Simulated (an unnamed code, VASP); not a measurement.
**Bi: VASP beside the unnamed code**

Contents of POSCAR:

```
Bi
1.0
   -2.0190326498      2.0190326498      2.0190326498
    2.0190326498     -2.0190326498      2.0190326498
    2.0190326498      2.0190326498     -2.0190326498
Bi
1
Direct
    0.0000000000      0.0000000000      0.0000000000
```

INCAR.step1

```
SYSTEM = Bi
PREC = Accurate
ENCUT = 520
ISMEAR = 0
SIGMA = 0.1
LREAL = .False.
LASPH = .True.
NELM = 60
NBANDS = 14
GGA = PE
ALGO = Normal
EDIFF = 1E-4
LWAVE = .True.
LCHARG = .False.
```

Contents of INCAR.step2:

```
SYSTEM = Bi
PREC = Accurate
ENCUT = 520
EDIFF = 1E-7
ISMEAR = 0
SIGMA = 0.1
LREAL = .False.
LASPH = .True.
NELM = 60
ALGO = Normal
ISIF = 2
LWAVE = .False.
LCHARG = .False.
METAGGA = R2SCAN
LMIXTAU = .True.
NBANDS = 14
ISTART = 1
```

File KPOINTS:

```
Automatic mesh
0
Gamma
  16 16 16
  0 0 0
```

Input for the unnamed code:

```yaml
crystal:
  lattice:
    - [-2.0190326498, 2.0190326498, 2.0190326498]
    - [2.0190326498, -2.0190326498, 2.0190326498]
    - [2.0190326498, 2.0190326498, -2.0190326498]
  atoms:
    - { symbol: Bi, position: [0.0, 0.0, 0.0] }
basis:
  ecutwfc: 500
kpoints:
  mp_grid: { grid: [16, 16, 16] }
hamiltonian:
  xc: r2scan
scf:
  occupations: { method: gaussian, width: 0.1 }
output:
  forces: true
  stress: true
  eigenvalues: true
```

Alike in both runs: task single point; functional r2SCAN; k mesh 16 × 16 × 16; occupations gaussian, width 0.1 eV; no spin polarisation.

```csv
,VASP,unnamed code
version,VASP 6.6.1,unnamed code
potentials or method,"VASP PAW PBE potentials, release 64 (Bi_d)","scalar-relativistic, plane waves, PAW"
plane-wave cutoff (eV),520,500
valence electrons in the cell,15,15
```

```tsv
	VASP	unnamed code	unnamed code less VASP
gap on the k mesh at the Fermi level (eV)	none	none	-
pressure (GPa)	-2.7	-2.7	+0.03
```

VASP's potentials were made for PBE, not for r2SCAN. A gap of «none» marks a metal or a gap that the smearing closes.

Neither program's run includes spin-orbit coupling.

Cost of the runs:

|  | VASP | unnamed code |
| --- | --- | --- |
| wall time | not given | 8.2 s |
| run on | 1 core | 1 thread |
| processor | Intel Xeon 6975P-C (Granite Rapids) | Intel Xeon Platinum 8259CL (Skylake/Cascade Lake) |
| launch command | `mpirun -np 1 vasp_std > vasp.out` | `dft run input.yaml --threads 1 --pin off --max-ram 2560MiB --backend cpu --events-out ev --progress --plain --runs-dir out` |

Each run was timed once on a host shared with other jobs, which can slow it. A run may also have computed things that aren't shown. The unnamed code was a development build. These times show the scale of the cost.
